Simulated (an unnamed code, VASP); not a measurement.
# One calculation of ZrS2, two programs

```xyz
9
Lattice="6.2659 0.0000 0.0000 -3.1330 5.4264 0.0000 0.0000 0.0000 24.2400" Properties=species:S:1:pos:R:3 pbc="T T T"
S     2.0886    1.8088   13.7953
S    -1.0628    3.6111   13.7949
S     2.0849    5.4072   13.7950
S     1.0398    0.0005   16.6995
S     4.1763    1.7931   16.6995
S     1.0275    3.6071   16.6995
Zr   -0.0074    1.8003   15.2293
Zr    3.1255    3.6091   15.2713
Zr    3.1255   -0.0085   15.2410
```

Alike in both runs: task single point; functional PBEsol; dispersion D4; k mesh 6 × 6 × 1; occupations gaussian, width 0.04 eV; no spin polarisation.

|  | VASP | unnamed code |
| --- | --- | --- |
| version | VASP 6.6.1 | unnamed code |
| potentials or method | VASP PAW PBE potentials, release 64 (S, Zr_sv), cutoff 400 eV | scalar-relativistic, plane waves, PAW |
| valence electrons in the cell | 72 | 72 |

|  | VASP | unnamed code | unnamed code less VASP |
| --- | --- | --- | --- |
| gap on the k mesh at the Fermi level (eV) | 0.99 | 1.00 | +0.002 |
| least direct gap on the mesh (eV) | 1.56 | 1.55 | -0.003 |
| rms of the force components (eV/Å) | 0.014 | 0.009 | -0.0050 |

VASP's potentials were made for PBE, not for PBEsol, and the unnamed code warns of the same on its side.

Time and hardware:

|  | VASP | unnamed code |
| --- | --- | --- |
| wall time | not given | 39 s |
| run on | 1 core | 4 threads |
| processor | Intel Xeon 8259CL | AMD EPYC 7R43 (Zen 3) |
| launch command | `mpirun -np 1 vasp_std > vasp.out` | `dft run input.yaml --threads 4 --pin off --max-ram 11264MiB --backend cpu --events-out ev --progress --plain --runs-dir out` |

Each run was timed once on a host shared with other jobs, which can slow it. A time includes anything else that the run computed. The unnamed code was a development build.
